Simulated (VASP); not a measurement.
# Na (Fd-3m) in VASP: a series of runs, part 2 of 2

VASP 6.6.1. The steps go on from the part before.

## 4. Electric field gradients, PBE

This run uses another cell than the first one, of 54.43 Å³/atom.

Contents of INCAR:

```
PREC = Accurate
ENCUT = 400
EDIFF = 1E-8
ISMEAR = -1
SIGMA = 0.03
LREAL = False
LASPH = True
NELM = 120
ALGO = Normal
ISIF = 2
LWAVE = False
LCHARG = False
GGA = PE
LEFG = True
NBANDS = 14
GGA_COMPAT = False
```

Contents of KPOINTS:

```
regular mesh
0
Gamma
  10 10 10
```

Contents of POSCAR:

```
Na
1.0
    0.0000000000      3.7898189235      3.7898189235
    3.7898189235      0.0000000000      3.7898189235
    3.7898189235      3.7898189235      0.0000000000
Na
2
Direct
    0.0000000000      0.0000000000      0.0000000000
    0.2500000000      0.2500000000      0.2500000000
```

Potentials or basis: VASP PAW PBE potentials, release 64 (Na_pv).

Run with:

```bash
$ cat potpaw_PBE.64/Na_pv/POTCAR > POTCAR
$ mpirun -np 1 vasp_std > vasp.out
```

OUTCAR:

```text
PREC = Accurate
   ENCUT = 400
   EDIFF = 1E-8
   ISMEAR = -1
   LREAL = False
   LASPH = True
   NELM = 120
   ISIF = 2
   GGA = PE

 ion  position               nearest neighbor table
   1  0.000  0.000  0.000-
   2  0.250  0.250  0.250-

  LATTYP: Found a face centered cubic cell.
 ALAT       =     7.5796378470

  Lattice vectors:

 A1 = (   0.0000000000,   3.7898189235,   3.7898189235)
 A2 = (   3.7898189235,   0.0000000000,   3.7898189235)
 A3 = (   3.7898189235,   3.7898189235,   0.0000000000)

Analysis of symmetry for initial positions (statically):
=====================================================================
 Subroutine PRICEL returns:
 Original cell was already a primitive cell.

 Routine SETGRP: Setting up the symmetry group for a
 face centered cubic supercell.

 Subroutine GETGRP returns: Found 48 space group operations
 (whereof 24 operations were pure point group operations)
 out of a pool of 48 trial point group operations.

The static configuration has the point symmetry T_d .
 The point group associated with its full space group is O_h .

Analysis of symmetry for dynamics (positions and initial velocities):
=====================================================================
 Subroutine PRICEL returns:
 Original cell was already a primitive cell.

 Routine SETGRP: Setting up the symmetry group for a
 face centered cubic supercell.

 Subroutine GETGRP returns: Found 48 space group operations
 (whereof 24 operations were pure point group operations)
 out of a pool of 48 trial point group operations.

The dynamic configuration has the point symmetry T_d .
 The point group associated with its full space group is O_h .

 Subroutine INISYM returns: Found 48 space group operations
 (whereof 24 operations are pure point group operations),
 and found     1 'primitive' translations

----------------------------------------------------------------------------------------

                                     Primitive cell

  volume of cell :     108.8643

  direct lattice vectors                    reciprocal lattice vectors
     0.000000000  3.789818923  3.789818923    -0.131932425  0.131932425  0.131932425
     3.789818923  0.000000000  3.789818923     0.131932425 -0.131932425  0.131932425
     3.789818923  3.789818923  0.000000000     0.131932425  0.131932425 -0.131932425

  length of vectors
     5.359613321  5.359613321  5.359613321     0.228513663  0.228513663  0.228513663

  position of ions in fractional coordinates (direct lattice)
     0.000000000  0.000000000  0.000000000
     0.250000000  0.250000000  0.250000000

  ion indices of the primitive-cell ions
   primitive index   ion index
                 1           1
                 2           2

----------------------------------------------------------------------------------------

 KPOINTS: regular mesh

Automatic generation of k-mesh.
 Grid dimensions read from file:
 generate k-points for:   10   10   10

 Generating k-lattice:

  Cartesian coordinates                     Fractional coordinates (reciprocal lattice)
[... 81 lines left out ...]
  volume/ion in A,a.u.               =      54.43       367.33
  Fermi-wavevector in a.u.,A,eV,Ry     =   0.826334  1.561545  9.290441  0.682828
  Thomas-Fermi vector in A             =   1.938348
   LORBIT       =      0    0 simple, 1 ext, 2 COOP (PROOUT), +10 PAW based schemes
   GGA     = PE    functional components
   LHFCALC =     F    Hartree Fock is set to
   AEXX    =    0.0000 exact exchange contribution
   IVDW    =     0    specifies the selected vdW correction
   LEPSILON=     F    determine dielectric tensor
   LRPA    =     F    only Hartree local field effects (RPA)
 non-spin polarized calculation
  energy-cutoff  :      400.00
  volume of cell :      108.86
 maximum number of plane-waves:      2006
   NGX = 17   NGY = 17   NGZ = 17

 number of electron      14.0000030 magnetization

 Free energy of the ion-electron system (eV)
  ---------------------------------------------------
  ext. energy  EPLUGINS =         0.00000000
  ---------------------------------------------------
  free energy    TOTEN  =        -1.94961122 eV

  energy without entropy =       -1.94697885  energy(sigma->0) =       -1.94829503

 E-fermi :  -0.6069     XC(G=0):  -5.4950

 val. band max:       -0.6730490974   @ k =  -0.3000   0.4000   0.1000
 cond. band min:      -0.6015591974   @ k =  -0.3000   0.4000   0.2000
 fundamental gap:      0.0714899001
 Fermi energy:        -0.6069122200

 k-point     1 :       0.0000    0.0000    0.0000
  band No.  band energies     occupation
      1     -26.0196      2.00000
      2     -26.0196      2.00000
      3     -26.0195      2.00000
      4     -25.9859      2.00000
      5     -25.9859      2.00000
      6     -25.9859      2.00000
      7      -3.1550      2.00000
      8       3.9725      0.00000
      9       3.9725      0.00000
     10       3.9725      0.00000
     11       4.2975      0.00000
     12       4.2975      0.00000
     13       4.2975      0.00000
     14       5.9811      0.00000
[... 377 lines left out ...]
      1     -26.0255      2.00000
      2     -26.0253      2.00000
      3     -26.0108      2.00000
      4     -25.9952      2.00000
      5     -25.9804      2.00000
      6     -25.9802      2.00000
      7      -1.8203      2.00000
      8       1.0578      0.00000
      9       1.4556      0.00000
     10       2.0450      0.00000
     11       2.7226      0.00000
     12       3.4162      0.00000
     13       6.8896      0.00000
     14       7.3873      0.00000

 [... further k-points ...]

------------------------ aborting loop because EDIFF is reached ----------------------------------------

  FORCE on cell =-STRESS in cart. coord.  units (eV):
  Direction    XX          YY          ZZ          XY          YZ          ZX
  --------------------------------------------------------------------------------------
  -------------------------------------------------------------------------------------
  Total       -0.0829139     -0.0829139     -0.0829139      0.0000000      0.0000000      0.0000000
  in kB       -1.2202610     -1.2202610     -1.2202610      0.0000000      0.0000000      0.0000000
  external PRESSURE =      -1.2202610 kB  Pullay stress =       0.0000000 kB

 VOLUME and BASIS-vectors are now :
 -----------------------------------------------------------------------------
  energy-cutoff  :      400.00
  volume of cell :      108.86
      direct lattice vectors                 reciprocal lattice vectors
     0.000000000  3.789818923  3.789818923    -0.131932425  0.131932425  0.131932425
     3.789818923  0.000000000  3.789818923     0.131932425 -0.131932425  0.131932425
     3.789818923  3.789818923  0.000000000     0.131932425  0.131932425 -0.131932425

 POSITION                                       TOTAL-FORCE (eV/Angst)
 -----------------------------------------------------------------------------------
      0.00000      0.00000      0.00000         0.000000      0.000000      0.000000
      1.89491      1.89491      1.89491        -0.000000     -0.000000     -0.000000
 -----------------------------------------------------------------------------------
    total drift:                                0.000000      0.000000      0.000000

  FREE ENERGIE OF THE ION-ELECTRON SYSTEM (eV)
  ---------------------------------------------------
  free  energy   TOTEN  =        -1.9496112150 eV

  energy  without entropy=       -1.9469788464  energy(sigma->0) =       -1.94829503

 Electric field gradients (V/A^2)
---------------------------------------------------------------------
 ion       V_xx      V_yy      V_zz      V_xy      V_xz      V_yz
---------------------------------------------------------------------
   1       0.000    -0.000    -0.000     0.005     0.005     0.005
   2       0.000    -0.000    -0.000     0.005     0.005     0.005
---------------------------------------------------------------------

 Electric field gradients after diagonalization (V/A^2)
 (convention: |V_zz| > |V_xx| > |V_yy|)
----------------------------------------------------------------------
 ion       V_xx      V_yy      V_zz     asymmetry (V_yy - V_xx)/ V_zz
----------------------------------------------------------------------
   1      -0.005    -0.005     0.011       0.000
   2      -0.005    -0.005     0.011       0.000
----------------------------------------------------------------------

           NMR quadrupolar parameters

 Cq : quadrupolar parameter    Cq=e*Q*V_zz/h
 eta: asymmetry parameters     (V_yy - V_xx)/ V_zz
 Q  : nuclear electric quadrupole moment in mb (millibarn)
----------------------------------------------------------------------
 ion       Cq(MHz)       eta       Q (mb)
----------------------------------------------------------------------
   1       0.000       0.000       1.000
   2       0.000       0.000       1.000
----------------------------------------------------------------------
```

stdout:

```text
POSCAR found type information on POSCAR Na
 POSCAR found :  1 types and       2 ions
 scaLAPACK will be used
 LDA part: xc-table for (Slater+PW92), standard interpolation
 POSCAR, INCAR and KPOINTS ok, starting setup
 FFT: planning ... GRIDC
 FFT: planning ... GRID_SOFT
 FFT: planning ... GRID
 WAVECAR not read
 entering main loop
ion   1

ion   2
```

Run time: 36 s. Hardware: 1 thread of Intel Xeon 8481C, shared host; peak memory 0.2 GiB.

Results:

```
Free energy                             : -1.9496 eV
Pressure                                : -0.1 GPa
Band gap on the k mesh                  : zero (bands 7 and 8 overlap by 0.65 eV)
Largest electric field gradient by atom : under 0.05 V/Å² on every atom
```

Levels at points of the mesh, in eV from the Fermi level:
```csv
k point,band 4,band 5,band 6,band 7,band 8,band 9,band 10,band 11
"(0.00, 0.00, 0.00)",-25.38,-25.38,-25.38,-2.55,4.58,4.58,4.58,4.90
"(0.50, 0.00, 0.00)",-25.38,-25.38,-25.38,-0.82,-0.30,3.85,3.85,4.61
"(0.50, 0.50, 0.00)",-25.40,-25.37,-25.37,0.04,0.04,2.39,2.39,3.02
```

## 5. Overview

```tsv
cell	gap on the mesh (eV)	pressure (GPa)
a = 5.395 Å, angles 60.0°, 2 atoms	none	-0.2
a = 5.251 Å, angles 60.0°, 2 atoms	none	0.1
a = 5.360 Å, angles 60.0°, 2 atoms	none	-0.1
```

Alike in all rows: task electric field gradients; level PBE; potentials or basis VASP PAW PBE potentials, release 64 (Na_pv); no spin polarisation; k mesh 10 × 10 × 10; cutoff (eV) 400; smearing fermi-dirac 0.03 eV.

Absolute energies hang on the potentials; compare differences alone.

The gap in the log of VASP goes by the Fermi energy; the results here count the filled bands.